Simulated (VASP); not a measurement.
Set up this calculation in VASP 6.6.1, as the native input.

```
Task                   : relaxation of cell and atoms
Functional             : PBE
Potentials or basis    : VASP PAW PBE potentials, release 64 (Sc_sv, Sb, S)
Cutoff                 : 600 eV
k mesh                 : 6 × 6 × 6
Occupations            : gaussian, width 0.1 eV
Spin                   : no spin polarisation
Dipole correction      : no
Further INCAR settings : ALGO = Normal; EDIFF = 1e-06; IBRION = 2; EDIFFG = -0.01; NSW = 100; ISIF = 3
```

The structure of ScSb3S lies in POSCAR:

```
ScSb3S
1.0
    3.7029692092      2.1379102697      3.1969293853
   -3.7029692092      2.1379102697      3.1969293853
    0.0000000000     -4.2758205395      3.1969293853
Sc Sb S
1 3 1
Direct
    0.9677933853      0.9677933853      0.9677933853
    0.4624590619      0.8454016566      0.1636312525
    0.1636312525      0.4624590619      0.8454016566
    0.8454016566      0.1636312525      0.4624590619
    0.5296146336      0.5296146336      0.5296146336
```

The cell was generated, and may not be a known phase.

One way to write it, as run:

INCAR

```
SYSTEM = ScSb3S
  PREC = Accurate
  ENCUT = 600
  EDIFF = 1E-6
  ISMEAR = 0
  SIGMA = 0.1
  LREAL = .FALSE.
  LASPH = .TRUE.
  NELM = 80
  ALGO = Normal
  ISIF = 3
  LWAVE = .FALSE.
  LCHARG = .FALSE.
  GGA = PE
  IBRION = 2
  NSW = 100
  EDIFFG = -0.01
```

KPOINTS

```
Automatic mesh
0
G
  6 6 6
  0 0 0
```

Potentials or basis: VASP PAW PBE potentials, release 64 (Sc_sv, Sb, S).

Command:

```console
$ cat potpaw_PBE.64/Sc_sv/POTCAR potpaw_PBE.64/Sb/POTCAR potpaw_PBE.64/S/POTCAR > POTCAR
$ mpirun -np 1 vasp_std > vasp.out
```

It gave:

The relaxed volume is 30.31 Å³/atom, the relaxed cell is a = 5.337 Å, b = 5.337 Å, c = 5.337 Å, α = 87.35°, β = 87.35°, γ = 87.35° and the space group after relaxing (to 0.1 Å) is R3 (No. 146). The energy gained by relaxing is 0.3 meV/atom and the ionic steps are 9. The pressure after relaxing is 0.0 GPa, the largest force after relaxing is 0.009 eV/Å and the band gap on the k mesh is zero (bands 16 and 17 overlap by 0.64 eV).

Caveat: spin-orbit coupling is left out, which moves the levels of the heavy elements.

It took 14 min on 1 thread of Intel(R) Xeon(R) Platinum 8259CL CPU @ 2.50GHz (Skylake/Cascade Lake), with other jobs on the host, peak memory 0.45 GiB.
